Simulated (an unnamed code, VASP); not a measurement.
**Y2C in VASP and in the unnamed code**

```xyz
3
Lattice="1.8124 1.0464 5.9880 -1.8124 1.0464 5.9880 0.0000 -2.0928 5.9880" Properties=species:S:1:pos:R:3 pbc="T T T"
Y     0.0000   -0.1256    4.7147
Y     0.0000    0.0000   13.3305
C     0.0000    0.1256   -0.0813
```

Change from the starting cell: shortest bond scaled by 0.88, LAPW.

Alike in both runs: task single point; functional LDA; k mesh 10 × 10 × 10; occupations fermi-dirac, width 0.05 eV; no spin polarisation.

|  | VASP | unnamed code |
| --- | --- | --- |
| version | VASP 6.6.1 | unnamed code |
| potentials or method | VASP PAW LDA potentials, release 64 (Y_sv, C), cutoff 520 eV | all-electron LAPW, scalar-relativistic |

```csv
,VASP,unnamed code,unnamed code less VASP
pressure (GPa),-2.1,-2.1,0.00
"traceless stress, the component that is largest in VASP (GPa)",-4.46,-4.46,+0.006
rms of the force components (eV/Å),0.888,0.885,-0.0031
```

LDA's correlation is that of Perdew and Zunger in VASP and of Perdew and Wang (1992) in the unnamed code. Atom by atom the forces differ by 0.005 eV/Å (rms over components). The unnamed code ran all-electron here, and VASP with PAW potentials.

Run times:

- unnamed code: 278 s of wall time on 1 thread of an Arm Neoverse V2, started by `dft run input.yaml --threads 1 --pin off --max-ram 3072MiB --backend cpu --events-out ev --progress --plain --runs-dir out`.

Each run was timed once on a host shared with other jobs, which can slow it. A run may also have computed things that aren't shown. The unnamed code was a development build.
